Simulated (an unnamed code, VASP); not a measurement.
**One calculation of K, two programs**

```
CELL_PARAMETERS angstrom
4.30411 -4.30355 0.00000
4.30411 4.30355 0.00000
0.00000 0.00000 11.40930
ATOMIC_POSITIONS crystal
K 0.50000 0.00000 0.30999
K 0.00000 0.50000 0.69001
K 0.00000 0.50000 0.30999
K 0.50000 0.00000 0.69001
K 0.00000 0.00000 0.00000
```

Alike in both runs: functional PBE; k mesh 6 × 6 × 4; occupations gaussian, width 0.1 eV; no spin polarisation.

The unnamed code relaxed the structure, and its values are those at the end. VASP's run is a single point on that final structure, the one shown.

|  | VASP | unnamed code |
| --- | --- | --- |
| version | VASP 6.6.1 | unnamed code |
| potentials or method | VASP PAW PBE potentials, release 64 (K_sv) | scalar-relativistic, plane waves, PAW |
| plane-wave cutoff (eV) | 520 | 420 |
| valence electrons in the cell | 45 | 45 |

|  | VASP | unnamed code | unnamed code less VASP |
| --- | --- | --- | --- |
| gap on the k mesh at the Fermi level (eV) | none | none | - |
| pressure (GPa) | 0.0 | 0.0 | +0.01 |

A gap of «none» marks a metal or a gap that the smearing closes. With one functional, cell and mesh, what is left measures potentials, basis and numerics.
